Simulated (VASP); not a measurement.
# Co (P6_3/mmc) in VASP: single point with PBE

Aim: the single point of Co with PBE.

Program: VASP 6.6.1. These are calculated values, not measurements. Logs are shortened: lines on timing, memory, paths and dates and some standing lists are left out, and cuts for length are marked.

## 1. The cell of the first run

Symmetry: P6_3/mmc, No. 194, hexagonal system. The conventional cell has a = 2.512 Å, b = 2.512 Å, c = 4.076 Å, α = 90.00°, β = 90.00°, γ = 120.00°. Co (site symmetry -6m2) has 12 Co at 2.50 to 2.51 Å within 3.3 Å.

## 2. Single point, PBE, non-collinear spin, typed start

INCAR reads:

```
PREC     = Accurate       # precision mode
ENCUT    = 600            # plane-wave cutoff, eV
EDIFF    = 1E-6           # SCF threshold, eV
ISMEAR   = 0              # smearing method
SIGMA    = 0.1            # smearing width, eV
LREAL    = False          # projectors in reciprocal space
LASPH    = True           # aspherical terms in the spheres
NELM     = 200            # most SCF steps
ALGO     = Normal         # electronic algorithm
ISIF     = 2              # what is computed and relaxed
LWAVE    = False          # write WAVECAR
LCHARG   = True           # write CHGCAR
LNONCOLLINEAR= True           # non-collinear magnetism
MAGMOM   = 0 0 1.8 0 0 1.8 # initial moments
LORBIT   = 11             # projections on sites
LMAXMIX  = 4              # l up to which the mixer works
GGA      = PE             # functional
LVHAR    = True         
NBANDS   = 30             # bands
GGA_COMPAT= False
```

KPOINTS reads:

```
Automatic mesh
0
Gamma
  4 4 2
```

POSCAR reads:

```
Co
1.0
    2.5115435813      0.0000000000      0.0000000000
   -1.2557717906      2.1750605438      0.0000000000
    0.0000000000      0.0000000000      4.0763744843
Co
2
Direct
    0.3333333330      0.6666666670      0.2500000000
    0.6666666670      0.3333333330      0.7500000000
```

Potentials or basis: VASP PAW PBE potentials, release 64 (Co).

Command:

```bash
$ cat potpaw_PBE.64/Co/POTCAR > POTCAR
$ mpirun -np 1 vasp_ncl > vasp.out
```

OUTCAR:

```text
PREC = Accurate
   ENCUT = 600
   EDIFF = 1E-6
   ISMEAR = 0
   LREAL = False
   LASPH = True
   NELM = 200
   ISIF = 2
   LNONCOLLINEAR = True
   LORBIT = 11
   GGA = PE

 ion  position               nearest neighbor table
   1  0.333  0.667  0.250-   2 2.50   2 2.50   2 2.50   2 2.50   2 2.50   2 2.50
   2  0.667  0.333  0.750-   1 2.50   1 2.50   1 2.50   1 2.50   1 2.50   1 2.50

  LATTYP: Found a hexagonal cell.
 ALAT       =     2.5115435813
 C/A-ratio  =     1.6230554447

  Lattice vectors:

 A1 = (   2.5115435813,   0.0000000000,   0.0000000000)
 A2 = (  -1.2557717906,   2.1750605438,   0.0000000000)
 A3 = (   0.0000000000,   0.0000000000,   4.0763744843)

Analysis of symmetry for initial positions (statically):
=====================================================================
 Subroutine PRICEL returns:
 Original cell was already a primitive cell.

 Routine SETGRP: Setting up the symmetry group for a
 hexagonal supercell.

 Subroutine GETGRP returns: Found 24 space group operations
 (whereof 12 operations were pure point group operations)
 out of a pool of 24 trial point group operations.

The static configuration has the point symmetry D_3d.
 The point group associated with its full space group is D_6h.

Analysis of symmetry for dynamics (positions and initial velocities):
=====================================================================
 Subroutine PRICEL returns:
 Original cell was already a primitive cell.

 Routine SETGRP: Setting up the symmetry group for a
 hexagonal supercell.

 Subroutine GETGRP returns: Found 24 space group operations
 (whereof 12 operations were pure point group operations)
 out of a pool of 24 trial point group operations.

The dynamic configuration has the point symmetry D_3d.
 The point group associated with its full space group is D_6h.

Analysis of structural, dynamic, and magnetic symmetry:
=====================================================================
 Subroutine PRICEL returns:
 Original cell was already a primitive cell.

 Routine SETGRP: Setting up the symmetry group for a
 hexagonal supercell.

 Subroutine GETGRP returns: Found 12 space group operations
 (whereof  6 operations were pure point group operations)
 out of a pool of 24 trial point group operations.

The overall configuration has the point symmetry S_6 .
 The point group associated with its full space group is C_6h.

 Subroutine INISYM returns: Found 12 space group operations
 (whereof  6 operations are pure point group operations),
 and found     1 'primitive' translations

----------------------------------------------------------------------------------------

                                     Primitive cell

  volume of cell :      22.2683

  direct lattice vectors                    reciprocal lattice vectors
     2.511543581  0.000000000  0.000000000     0.398161516  0.229878659  0.000000000
    -1.255771791  2.175060544  0.000000000     0.000000000  0.459757317  0.000000000
     0.000000000  0.000000000  4.076374484     0.000000000  0.000000000  0.245316029

  length of vectors
     2.511543581  2.511543581  4.076374484     0.459757317  0.459757317  0.245316029

  position of ions in fractional coordinates (direct lattice)
     0.333333333  0.666666667  0.250000000
     0.666666667  0.333333333  0.750000000

  ion indices of the primitive-cell ions
   primitive index   ion index
                 1           1
                 2           2

----------------------------------------------------------------------------------------

 KPOINTS: Automatic mesh

Automatic generation of k-mesh.
 Grid dimensions read from file:
 generate k-points for:    4    4    2

 Generating k-lattice:

  Cartesian coordinates                     Fractional coordinates (reciprocal lattice)
     0.099540379  0.057469665  0.000000000     0.250000000  0.000000000  0.000000000
     0.000000000  0.114939329  0.000000000     0.000000000  0.250000000  0.000000000
     0.000000000  0.000000000  0.122658014     0.000000000  0.000000000  0.500000000

  Length of vectors
     0.114939329  0.114939329  0.122658014

  Shift w.r.t. Gamma in fractional coordinates (k-lattice)
     0.000000000  0.000000000  0.000000000

 Subroutine IBZKPT returns following result:
 ===========================================

 Found      8 irreducible k-points:

 Following reciprocal coordinates:
            Coordinates               Weight
  0.000000  0.000000  0.000000      1.000000
  0.250000  0.000000  0.000000      6.000000
  0.500000  0.000000  0.000000      3.000000
  0.250000  0.250000  0.000000      6.000000
  0.000000  0.000000  0.500000      1.000000
  0.250000  0.000000  0.500000      6.000000
  0.500000  0.000000  0.500000      3.000000
  0.250000  0.250000  0.500000      6.000000
   k-points           NKPTS =      8   k-points in BZ     NKDIM =      8   number of bands    NBANDS=     30
   number of dos      NEDOS =    301   number of ions     NIONS =      2
   total plane-waves  NPLWV =  14400
   dimension x,y,z NGX =    20 NGY =   20 NGZ =   36
   dimension x,y,z NGXF=    40 NGYF=   40 NGZF=   72
   ions per type =               2
   NGX,Y,Z   is equivalent  to a cutoff of  13.24, 13.24, 14.68 a.u.
   NGXF,Y,Z  is equivalent  to a cutoff of  26.48, 26.48, 29.36 a.u.
 SYSTEM =  unknown system
   PREC   = accura    normal or accurate (medium, high low for compatibility)
   ISTART =      0    job   : 0-new  1-cont  2-samecut
   ICHARG =      2    charge: 1-file 2-atom 10-const
   ISPIN  =      1    spin polarized calculation?
   LNONCOLLINEAR =      T non collinear calculations
   LSORBIT =      F    spin-orbit coupling
   LASPH  =      T    aspherical Exc in radial PAW
   ENCUT  =  600.0 eV  44.10 Ry    6.64 a.u.   5.02  5.02  8.14*2*pi/ulx,y,z
   NELM   =    200;   NELMIN=  2; NELMDL= -5     # of ELM steps
   EDIFF  = 0.1E-05   stopping-criterion for ELM
   LREAL  =      F    real-space projection
   EDIFFG = 0.1E-04   stopping-criterion for IOM
   NSW    =      0    number of steps for IOM
   IBRION =     -1    ionic relax: 0-MD 1-quasi-New 2-CG
   NFREE  =      0    steps in history (QN), initial steepest desc. (CG)
   ISIF   =      2    stress and relaxation
   ISYM   =      2    0-nonsym 1-usesym 2-fastsym
   POTIM  = 0.5000    time-step for ionic-motion
   TEBEG  =    0.0;   TEEND  =   0.0 temperature during run
   PSTRESS=    0.0 pullay stress
   NELECT =      18.0000    total number of electrons
   NUPDOWN=      -1.0000    fix difference up-down
   EMIN   =  10.00;   EMAX   =-10.00  energy-range for DOS
   EFERMI =   0.00;   METHOD = LEGACY
   ISMEAR =     0;   SIGMA  =   0.10  broadening in eV -4-tet -1-fermi 0-gaus
   EFERMI_NEDOS =   21; number of points for ismear=-14 and -15
   IALGO  =     38    algorithm
   IMIX   =      4    mixing-type and parameters
     AMIX     =   0.40;   BMIX     =  1.00
     AMIX_MAG =   1.60;   BMIX_MAG =  1.00
  volume/ion in A,a.u.               =      11.13        75.14
  Fermi-wavevector in a.u.,A,eV,Ry     =   1.525002  2.881835 31.642113  2.325630
  Thomas-Fermi vector in A             =   2.633231
   LORBIT       =     11    0 simple, 1 ext, 2 COOP (PROOUT), +10 PAW based schemes
   GGA     = PE    functional components
   LHFCALC =     F    Hartree Fock is set to
   AEXX    =    0.0000 exact exchange contribution
   IVDW    =     0    specifies the selected vdW correction
   LEPSILON=     F    determine dielectric tensor
   LRPA    =     F    only Hartree local field effects (RPA)
 Gauss-broadening in eV      SIGMA  =   0.10
  energy-cutoff  :      600.00
  volume of cell :       22.27
 maximum number of plane-waves:      1506
 NGX is ok and might be reduce to    20

 number of electron      17.9999999 magnetization      -0.0000000     -0.0000000      3.3738069

 number of electron      17.9999999 magnetization       0.0000000     -0.0000000      3.3737907

 number of electron      17.9999999 magnetization       0.0000000      0.0000000      3.3737897

 Free energy of the ion-electron system (eV)
  ---------------------------------------------------
  ext. energy  EPLUGINS =         0.00000000
  ---------------------------------------------------
  free energy    TOTEN  =       -14.03568343 eV

  energy without entropy =      -14.02565831  energy(sigma->0) =      -14.03067087

 E-fermi :   9.9206     XC(G=0): -13.2441

 val. band max:        9.8361043675   @ k =   0.0000   0.0000   0.0000
 cond. band min:       9.9348958787   @ k =   0.5000   0.0000   0.5000
 fundamental gap:      0.0987915112
 Fermi energy:         9.9205620406

 k-point     1 :       0.0000    0.0000    0.0000
  band No.  band energies     occupation
      1       1.1125      1.00000
      2       1.1586      1.00000
      3       4.8696      1.00000
      4       5.9079      1.00000
      5       7.2995      1.00000
      6       7.3675      1.00000
[... 22 lines left out ...]
     29      34.0341      0.00000
     30      34.0341      0.00000

 k-point     2 :       0.2500    0.0000    0.0000
  band No.  band energies     occupation
      1       3.0940      1.00000
      2       3.1855      1.00000
      3       5.6550      1.00000
      4       6.5106      1.00000
      5       6.7179      1.00000
      6       6.9087      1.00000
[... 22 lines left out ...]
     29      27.5598      0.00000
     30      27.8732      0.00000

 k-point     3 :       0.5000    0.0000    0.0000
  band No.  band energies     occupation
      1       5.2731      1.00000
      2       5.2748      1.00000
      3       5.6056      1.00000
      4       6.1879      1.00000
      5       6.5287      1.00000
      6       6.8474      1.00000
[... 22 lines left out ...]
     29      22.3826      0.00000
     30      22.9759      0.00000

 k-point     4 :       0.2500    0.2500    0.0000
  band No.  band energies     occupation
      1       5.5987      1.00000
      2       5.8292      1.00000
      3       6.1118      1.00000
      4       6.1570      1.00000
      5       6.1593      1.00000
      6       7.0752      1.00000
[... 22 lines left out ...]
     29      20.0280      0.00000
     30      20.5318      0.00000

 k-point     5 :       0.0000    0.0000    0.5000
  band No.  band energies     occupation
      1       3.3087      1.00000
      2       3.3087      1.00000
      3       3.4235      1.00000
      4       3.4235      1.00000
      5       7.0154      1.00000
      6       7.0154      1.00000
[... 22 lines left out ...]
     29      32.1471      0.00000
     30      32.1471      0.00000

 k-point     6 :       0.2500    0.0000    0.5000
  band No.  band energies     occupation
      1       4.7219      1.00000
      2       4.7219      1.00000
      3       5.0352      1.00000
      4       5.0352      1.00000
      5       6.5286      1.00000
      6       6.5286      1.00000
[... 22 lines left out ...]
     29      26.2812      0.00000
     30      26.2812      0.00000

 k-point     7 :       0.5000    0.0000    0.5000
  band No.  band energies     occupation
      1       5.0682      1.00000
      2       5.0682      1.00000
      3       6.1209      1.00000
      4       6.1209      1.00000
      5       6.2453      1.00000
      6       6.2453      1.00000
[... 22 lines left out ...]
     29      27.9196      0.00000
     30      27.9196      0.00000

 k-point     8 :       0.2500    0.2500    0.5000
  band No.  band energies     occupation
      1       5.6603      1.00000
      2       5.6603      1.00000
      3       6.6403      1.00000
      4       6.6403      1.00000
      5       6.6839      1.00000
      6       6.6839      1.00000
[... 22 lines left out ...]
     29      21.1433      0.00000
     30      21.1433      0.00000

------------------------ aborting loop because EDIFF is reached ----------------------------------------

  FORCE on cell =-STRESS in cart. coord.  units (eV):
  Direction    XX          YY          ZZ          XY          YZ          ZX
  --------------------------------------------------------------------------------------
  -------------------------------------------------------------------------------------
  Total       -0.7737393     -0.7737393     -0.2667218      0.0000001     -0.0000000     -0.0000000
  in kB      -55.6697283    -55.6697283    -19.1903500      0.0000041     -0.0000000     -0.0000000
  external PRESSURE =     -43.5099355 kB  Pullay stress =       0.0000000 kB

 VOLUME and BASIS-vectors are now :
 -----------------------------------------------------------------------------
  energy-cutoff  :      600.00
  volume of cell :       22.27
      direct lattice vectors                 reciprocal lattice vectors
     2.511543581  0.000000000  0.000000000     0.398161516  0.229878659  0.000000000
    -1.255771791  2.175060544  0.000000000     0.000000000  0.459757317  0.000000000
     0.000000000  0.000000000  4.076374484     0.000000000  0.000000000  0.245316029

 POSITION                                       TOTAL-FORCE (eV/Angst)
 -----------------------------------------------------------------------------------
     -0.00000      1.45004      1.01909        -0.000000     -0.000000      0.000000
      1.25577      0.72502      3.05728         0.000000      0.000000      0.000000
 -----------------------------------------------------------------------------------
    total drift:                               -0.000000      0.000000     -0.000000

  FREE ENERGIE OF THE ION-ELECTRON SYSTEM (eV)
  ---------------------------------------------------
  free  energy   TOTEN  =       -14.0356834346 eV

  energy  without entropy=      -14.0256583051  energy(sigma->0) =      -14.03067087

 total charge

# of ion       s       p       d       tot
------------------------------------------
    1        0.481   0.484   7.263   8.229
    2        0.481   0.484   7.263   8.229
--------------------------------------------------
tot          0.963   0.968  14.526  16.457

 magnetization (x)

# of ion       s       p       d       tot
------------------------------------------
    1        0.000  -0.000   0.000   0.000
    2        0.000  -0.000   0.000   0.000
--------------------------------------------------
tot          0.000  -0.000   0.000   0.000

 magnetization (y)

# of ion       s       p       d       tot
------------------------------------------
    1       -0.000  -0.000  -0.000  -0.000
    2        0.000   0.000  -0.000  -0.000
--------------------------------------------------
tot         -0.000  -0.000  -0.000  -0.000

 magnetization (z)

# of ion       s       p       d       tot
------------------------------------------
    1       -0.011  -0.036   1.749   1.702
    2       -0.011  -0.036   1.749   1.702
--------------------------------------------------
tot         -0.022  -0.073   3.498   3.404
```

It used 100 s of CPU time on 1 thread of Intel Xeon 8481C, with other jobs on the host.

What came out:

| Property | Result |
| --- | --- |
| Free energy | -14.0357 eV |
| Pressure | -4.4 GPa |
| Band gap on the k mesh | zero (bands 18 and 19 overlap by 2.13 eV) |
| Net moment | 3.37 μB per cell |
| Valence electrons inside the program's atomic spheres | Co 8.23 |

Stress tensor (GPa, compression positive):
```
-5.57  0.00  0.00
 0.00 -5.57  0.00
 0.00  0.00 -1.92
```

Levels at points of the mesh, in eV from the Fermi level:
| k point | band 15 | band 16 | band 17 | band 18 | band 19 | band 20 | band 21 | band 22 |
| --- | --- | --- | --- | --- | --- | --- | --- | --- |
| (0.00, 0.00, 0.00) | -0.80 | -0.80 | -0.53 | -0.53 | -0.15 | -0.14 | -0.08 | -0.08 |
| (0.50, 0.00, 0.00) | -0.59 | -0.59 | -0.49 | 1.20 | 1.21 | 1.32 | 1.35 | 2.55 |
| (0.00, 0.00, 0.50) | -1.11 | -1.11 | -0.93 | -0.93 | -0.93 | -0.93 | 0.75 | 0.75 |
| (0.50, 0.00, 0.50) | 0.01 | 0.01 | 0.34 | 0.34 | 1.29 | 1.29 | 1.53 | 1.53 |

Moments on the atoms (μB; x, y, z):
```
Co  0.00 0.00 1.70
Co  0.00 0.00 1.70
```

Caveat: the k points lie up to 0.77 Å⁻¹ apart, too coarse for converged energies and pressures of a metal.

The gap in the log of VASP goes by the Fermi energy; the results here count the filled bands.